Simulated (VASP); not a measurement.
Input of a VASP 6.6.1 run:

The input INCAR:

```
SYSTEM = SiO2
PREC = Accurate
ENCUT = 600
EDIFF = 1E-6
ISMEAR = 0
SIGMA = 0.05
LREAL = .FALSE.
LASPH = .TRUE.
NELM = 120
ALGO = Normal
ISIF = 2
LWAVE = .FALSE.
LCHARG = .TRUE.
GGA = PE
LELF = .TRUE.
LVHAR = .TRUE.
NBANDS = 25
GGA_COMPAT = .FALSE.
```

The input KPOINTS:

```
Automatic mesh
0
G
  6 6 6
  0 0 0
```

POSCAR

```
SiO2
1.0
   -2.2887801609      2.4786964729      3.6289817049
    2.3231582152     -2.4702930156      3.6466767011
    2.3892955644      2.5708084192     -3.6232569137
Si O
2 4
Direct
    0.0005287843     -0.0098739551     -0.0052513288
    0.7466231346      0.2447632206      0.4958363475
    0.9773693605      0.6382828613      0.8535016348
    0.3764954771      0.2204860965      0.3460656695
    0.7649950013      0.1301410285      0.1463676284
    0.8839882422      0.0262007483      0.6634800487
```

Potentials or basis: VASP PAW PBE potentials, release 64 (Si, O).

Command:

```sh
$ cat potpaw_PBE.64/Si/POTCAR potpaw_PBE.64/O/POTCAR > POTCAR
$ mpirun -np 1 vasp_std > vasp.out
```

(1) Estimate the largest force.

(2) Predict the band gap on the k mesh.

(3) Predict the pressure.

Results:

(1) 8.207 eV/Å.

(2) 5.93 eV.

(3) 11.9 GPa.

Caveat: the cell differs from its parent crystal (atoms moved at random and the cell strained at random); the stress differs along the axes, from 3 to 21 GPa; forces of over 1 eV/Å act on the atoms, so gaps and moduli don't describe the material at rest.

The PBE single point behind this (6 atoms in its input) took 3.4 min (wall time) on one MPI rank of virtual AMD Turin. The host was shared with other jobs, which can slow a run.
